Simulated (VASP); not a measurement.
# Ti (P6_3/mmc) in VASP: a series of runs, part 2 of 2

VASP 6.6.1.

## 3. Single point, HSE06

Input file POSCAR:

```
Ti
1.0
    2.8897790207      0.0000000000      0.0000000000
   -1.4448895104      2.5026220433      0.0000000000
    0.0000000000      0.0000000000      4.5844629888
Ti
2
Direct
    0.6666666667      0.3333333333      0.7500000000
    0.3333333333      0.6666666667      0.2500000000
```

Input file INCAR.step1:

```
  PREC = Accurate
  ENCUT = 520
  EDIFF = 1E-5
  ISMEAR = -1
  SIGMA = 0.05
  LREAL = F
  LASPH = T
  NELM = 60
  ALGO = Normal
  ISIF = 2
  LWAVE = T
  LCHARG = F
  GGA = PE
  NBANDS = 19
```

Input file INCAR.step2:

```
  PREC = Accurate
  ENCUT = 520
  EDIFF = 1E-7
  ISMEAR = -1
  SIGMA = 0.05
  LREAL = F
  LASPH = T
  NELM = 60
  ALGO = Normal
  ISIF = 2
  LWAVE = F
  LCHARG = F
  GGA = PE
  LHFCALC = T
  HFSCREEN = 0.2079
  PRECFOCK = Normal
  ISTART = 1
  NBANDS = 19
```

Input file KPOINTS:

```
regular mesh
0
Gamma
  5 5 3
```

Potentials or basis: VASP PAW PBE potentials, release 64 (Ti_sv).

Run with:

```sh
cat potpaw_PBE.64/Ti_sv/POTCAR > POTCAR
cp INCAR.step1 INCAR
mpirun -np 1 vasp_std > vasp.out
cp INCAR.step2 INCAR
mpirun -np 1 vasp_std > vasp.out
```

OUTCAR:

```text
PREC = Accurate
   ENCUT = 520
   EDIFF = 1E-7
   ISMEAR = -1
   LREAL = F
   LASPH = T
   NELM = 60
   ISIF = 2
   GGA = PE
   LHFCALC = T
   HFSCREEN = 0.2079
   PRECFOCK = Normal
   ISTART = 1

 ion  position               nearest neighbor table
   1  0.667  0.333  0.750-   2 2.84   2 2.84   2 2.84   2 2.84   2 2.84   2 2.84
   2  0.333  0.667  0.250-   1 2.84   1 2.84   1 2.84   1 2.84   1 2.84   1 2.84

  LATTYP: Found a hexagonal cell.
 ALAT       =     2.8897790207
 C/A-ratio  =     1.5864406780

  Lattice vectors:

 A1 = (   2.8897790207,   0.0000000000,   0.0000000000)
 A2 = (  -1.4448895104,   2.5026220433,   0.0000000000)
 A3 = (   0.0000000000,   0.0000000000,   4.5844629888)

Analysis of symmetry for initial positions (statically):
=====================================================================
 Subroutine PRICEL returns:
 Original cell was already a primitive cell.

 Routine SETGRP: Setting up the symmetry group for a
[... 157 lines left out ...]
  ext. energy  EPLUGINS =         0.00000000
  ---------------------------------------------------
  free energy    TOTEN  =       -18.89602745 eV

  energy without entropy =      -18.87600943  energy(sigma->0) =      -18.88601844

 E-fermi :   8.9972     XC(G=0):  -9.6346

 val. band max:        8.9856993535   @ k =   0.4000   0.2000   0.3333
 cond. band min:       9.3376319079   @ k =   0.4000   0.2000   0.3333
 fundamental gap:      0.3519325544
 Fermi energy:         8.9971981663

 k-point     1 :       0.0000    0.0000    0.0000
  band No.  band energies     occupation
      1     -52.8120      2.00000
      2     -52.6369      2.00000
      3     -27.8626      2.00000
      4     -27.0199      2.00000
      5     -27.0199      2.00000
      6     -26.9777      2.00000
[... 197 lines left out ...]
      6     -27.2176      2.00000
[... 11 lines left out ...]
     18      13.3453      0.00000
     19      15.2125      0.00000

------------------------ aborting loop because EDIFF is reached ----------------------------------------

  FORCE on cell =-STRESS in cart. coord.  units (eV):
  Direction    XX          YY          ZZ          XY          YZ          ZX
  --------------------------------------------------------------------------------------
  -------------------------------------------------------------------------------------
  Total        1.0691324      1.0691324      0.1359610     -0.0000000      0.0000000      0.0000000
  in kB       51.6646770     51.6646770      6.5701708     -0.0000000      0.0000000      0.0000000
  external PRESSURE =      36.6331749 kB  Pullay stress =       0.0000000 kB

 VOLUME and BASIS-vectors are now :
 -----------------------------------------------------------------------------
  energy-cutoff  :      520.00
  volume of cell :       33.15
      direct lattice vectors                 reciprocal lattice vectors
     2.889779021  0.000000000  0.000000000     0.346047221  0.199790456  0.000000000
    -1.444889510  2.502622043  0.000000000     0.000000000  0.399580913  0.000000000
     0.000000000  0.000000000  4.584462989     0.000000000  0.000000000  0.218128056

 POSITION                                       TOTAL-FORCE (eV/Angst)
 -----------------------------------------------------------------------------------
      1.44489      0.83421      3.43835         0.000000      0.000000      0.000000
     -0.00000      1.66841      1.14612        -0.000000     -0.000000      0.000000
 -----------------------------------------------------------------------------------
    total drift:                               -0.000000     -0.000000     -0.000001

  FREE ENERGIE OF THE ION-ELECTRON SYSTEM (eV)
  ---------------------------------------------------
  free  energy   TOTEN  =       -18.8960274476 eV

  energy  without entropy=      -18.8760094274  energy(sigma->0) =      -18.88601844
```

Run time: 24 min. Hardware: 1 thread of AMD EPYC 7R13 (Zen 3), shared host; peak memory 0.23 GiB.

Results:

```yaml
Free_energy: -18.8960 eV
Pressure: 3.7 GPa
Band_gap_on_the_k_mesh: zero (bands 12 and 13 overlap by 1.12 eV)
```

Levels at points of the mesh, in eV from the Fermi level:
| k point | band 8 | band 9 | band 10 | band 11 | band 12 | band 13 | band 14 | band 15 | band 16 | band 17 |
| --- | --- | --- | --- | --- | --- | --- | --- | --- | --- | --- |
| (0.00, 0.00, 0.00) | -35.90 | -7.74 | -3.54 | 0.40 | 1.11 | 1.11 | 1.38 | 1.86 | 1.86 | 2.44 |

Caveat: the k points lie up to 0.50 Å⁻¹ apart, too coarse for converged energies and pressures of a metal; the PAW data sets were made with another functional, which shifts forces and pressure a little.

## 4. Single point, HSE06

This run uses another cell than the first one, of 16.93 Å³/atom.

Input file POSCAR:

```
Ti
1.0
    2.9101302477      0.0000000000      0.0000000000
   -1.4550651239      2.5202467229      0.0000000000
    0.0000000000      0.0000000000      4.6167490031
Ti
2
Direct
    0.6666666667      0.3333333333      0.7500000000
    0.3333333333      0.6666666667      0.2500000000
```

Input file INCAR.step1:

```
PREC     = Accurate       # precision mode
ENCUT    = 520            # plane-wave cutoff, eV
EDIFF    = 1E-5           # SCF threshold, eV
ISMEAR   = -1             # smearing method
SIGMA    = 0.05           # smearing width, eV
LREAL    = False          # projectors in reciprocal space
LASPH    = True           # aspherical terms in the spheres
NELM     = 60             # most SCF steps
ALGO     = Normal         # electronic algorithm
ISIF     = 2              # what is computed and relaxed
LWAVE    = True           # write WAVECAR
LCHARG   = False          # write CHGCAR
NBANDS   = 19             # bands
GGA      = PE             # functional
```

Input file INCAR.step2:

```
PREC     = Accurate       # precision mode
ENCUT    = 520            # plane-wave cutoff, eV
EDIFF    = 1E-6           # SCF threshold, eV
ISMEAR   = -1             # smearing method
SIGMA    = 0.05           # smearing width, eV
LREAL    = False          # projectors in reciprocal space
LASPH    = True           # aspherical terms in the spheres
NELM     = 60             # most SCF steps
ALGO     = Normal         # electronic algorithm
ISIF     = 2              # what is computed and relaxed
LWAVE    = False          # write WAVECAR
LCHARG   = False          # write CHGCAR
GGA      = PE             # functional
LHFCALC  = True           # exact exchange
HFSCREEN = 0.2079         # screening, 1/A
PRECFOCK = Normal       
NBANDS   = 19             # bands
ISTART   = 1
```

Input file KPOINTS:

```
Automatic mesh
0
Gamma
  5 5 3
```

Run with:

```sh
cat potpaw_PBE.64/Ti_sv/POTCAR > POTCAR
cp INCAR.step1 INCAR
mpirun -np 1 vasp_std > vasp.out
cp INCAR.step2 INCAR
mpirun -np 1 vasp_std > vasp.out
```

Run time: 17 min. Hardware: 1 thread of AMD EPYC 7R13 (Zen 3), shared host; peak memory 0.23 GiB.

It converged, with:

- Free energy: -18.9062 eV
- Pressure: 0.8 GPa
- Band gap on the k mesh: zero (bands 12 and 13 overlap by 1.09 eV)

Stress tensor (GPa, compression positive):
```
 2.26  0.00  0.00
 0.00  2.26  0.00
 0.00  0.00 -2.20
```

Levels at points of the mesh, in eV from the Fermi level:
| k point | band 9 | band 10 | band 11 | band 12 | band 13 | band 14 | band 15 | band 16 |
| --- | --- | --- | --- | --- | --- | --- | --- | --- |
| (0.00, 0.00, 0.00) | -7.69 | -3.49 | 0.32 | 1.08 | 1.08 | 1.34 | 1.82 | 1.82 |

Caveat: the k points lie up to 0.50 Å⁻¹ apart, too coarse for converged energies and pressures of a metal; the PAW data sets were made with another functional, which shifts forces and pressure a little.

## 5. The runs side by side

| cell | k mesh | gap on the mesh (eV) | pressure (GPa) |
| --- | --- | --- | --- |
| a = 2.890, b = 2.890, c = 4.584 Å, angles 90.0, 90.0, 120.0°, 2 atoms | 6 × 6 × 4 | none | 4.4 |
| a = 2.890, b = 2.890, c = 4.584 Å, angles 90.0, 90.0, 120.0°, 2 atoms | 5 × 5 × 3 | none | 3.7 |
| a = 2.910, b = 2.910, c = 4.617 Å, angles 90.0, 90.0, 120.0°, 2 atoms | 5 × 5 × 3 | none | 0.8 |

Alike in all rows: task single point; level HSE06; potentials or basis VASP PAW PBE potentials, release 64 (Ti_sv); no spin polarisation; cutoff (eV) 520; smearing fermi-dirac 0.05 eV.

Caveats: all runs use coarse meshes; the PAW data sets were made with another functional, which shifts forces and pressure a little.

Absolute energies hang on the potentials; compare differences alone.

The gap in the log of VASP goes by the Fermi energy; the results here count the filled bands.